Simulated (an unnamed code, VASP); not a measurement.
One calculation of Si, two programs

Contents of INCAR:

```
ALGO = Normal ; EDIFF = 1E-7
ENCUT = 520 ; ISIF = 2
ISMEAR = 0 ; LASPH = T
LCHARG = F ; LREAL = F
LWAVE = F ; NBANDS = 16
NELM = 100 ; PREC = Accurate
SIGMA = 0.03
```

The input KPOINTS:

```
k-points
0
Gamma
  12 12 6
```

Contents of POSCAR:

```
Si
1.0
    4.0291929185      0.0000000000      0.0000000000
   -2.0145964593      3.4893834241      0.0000000000
    0.0000000000      0.0000000000      5.5985635602
Si
4
Direct
    0.3333333333      0.6666666667      0.0821179099
    0.6666666667      0.3333333333      0.5821179099
    0.3333333333      0.6666666667      0.4178820901
    0.6666666667      0.3333333333      0.9178820901
```

Input for the unnamed code:

```yaml
crystal:
  lattice:
    - [4.0291929185, 0.0, 0.0]
    - [-2.0145964593, 3.4893834241, 0.0]
    - [0.0, 0.0, 5.5985635602]
  atoms:
    - { symbol: Si, position: [0.3333333333, 0.6666666667, 0.0821179099] }
    - { symbol: Si, position: [0.6666666667, 0.3333333333, 0.5821179099] }
    - { symbol: Si, position: [0.3333333333, 0.6666666667, 0.4178820901] }
    - { symbol: Si, position: [0.6666666667, 0.3333333333, 0.9178820901] }
basis:
  ecutwfc: 420
kpoints:
  mp_grid: { grid: [12, 12, 6] }
hamiltonian:
  xc: lda
  pseudopotentials: { kind: paw, paw: { folder: soft_1 } }
scf:
  occupations: { method: gaussian, width: 0.03 }
output:
  forces: true
  stress: true
  eigenvalues: true
```

Alike in both runs: task single point; functional LDA; k mesh 12 × 12 × 6; occupations gaussian, width 0.03 eV; no spin polarisation.

```csv
,VASP,unnamed code
version,VASP 6.6.1,unnamed code
potentials or method,"VASP PAW LDA potentials, release 64 (Si), cutoff 520 eV","scalar-relativistic, plane waves, PAW"
valence electrons in the cell,16,16
```

|  | VASP | unnamed code | unnamed code less VASP |
| --- | --- | --- | --- |
| gap on the k mesh at the Fermi level (eV) | none | none | - |
| pressure (GPa) | 17.2 | 17.3 | +0.11 |
| traceless stress, the component that is largest in VASP (GPa) | 62.43 | 62.69 | +0.261 |
| rms of the force components (eV/Å) | 6.163 | 6.199 | +0.0364 |

LDA's correlation is that of Perdew and Zunger in VASP and of Perdew and Wang (1992) in the unnamed code. Atom by atom the forces differ by 0.036 eV/Å (rms over components). A gap of «none» marks a metal or a gap that the smearing closes.

How long it took:

|  | unnamed code | VASP |
| --- | --- | --- |
| wall time | 4.4 s | not given |
| run on | 2 threads | 1 core |
| processor | Arm Neoverse N1 | Intel Xeon 6975P-C |
| launch command | `dft run input.yaml --threads 2 --pin off --max-ram 4096MiB --backend cpu --events-out ev --progress --plain --runs-dir out` | `mpirun -np 1 vasp_std > vasp.out` |

Each time is that of a single run on a shared host, so it is rough. A time includes anything else that the run computed. The unnamed code was a development build.
